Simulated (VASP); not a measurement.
A run of VASP 6.6.1:

INCAR

```
PREC = Accurate
ENCUT = 400
EDIFF = 1E-6
ISMEAR = 0
SIGMA = 0.04
LREAL = False
LASPH = True
NELM = 120
ALGO = Normal
ISIF = 2
LWAVE = False
LCHARG = False
LDIPOL = True
IDIPOL = 3
DIPOL = 0.5 0.5 0.503
GGA = PS
NBANDS = 34
GGA_COMPAT = False
NELMDL = -8
```

Contents of KPOINTS:

```
regular mesh
0
Gamma
  12 12 1
```

The input POSCAR:

```
TaTe2MoSe2
1.0
    3.4345209457      0.0000000000      0.0000000000
   -1.7172604729      2.9743823888      0.0000000000
    0.0000000000      0.0000000000     25.1600000000
Te Mo Se Ta
2 1 2 1
Direct
    0.6666666667      0.3333333333      0.3009446372
    0.6666666667      0.3333333333      0.4459293741
    0.3333333333      0.6666666667      0.3733135803
    0.3333333333      0.6666666667      0.5662111287
    0.3333333333      0.6666666667      0.6982230034
    0.6666666667      0.3333333333      0.6320714399
```

Potentials or basis: VASP PAW PBE potentials, release 64 (Te, Mo_sv, Se, Ta_pv).

The run is started by

```sh
$ cat potpaw_PBE.64/Te/POTCAR potpaw_PBE.64/Mo_sv/POTCAR potpaw_PBE.64/Se/POTCAR potpaw_PBE.64/Ta_pv/POTCAR > POTCAR
$ mpirun -np 1 vasp_std > vasp.out
```

Hardware: 1 thread of Intel Xeon 8259CL, with other jobs on the host.

Question: Estimate the wall time of this run.

Answer: Wall time 5.3 min on 1 thread of Intel Xeon 8259CL, with other jobs on the host, peak memory 0.38 GiB. Counts: scf iterations 32, k points 19.
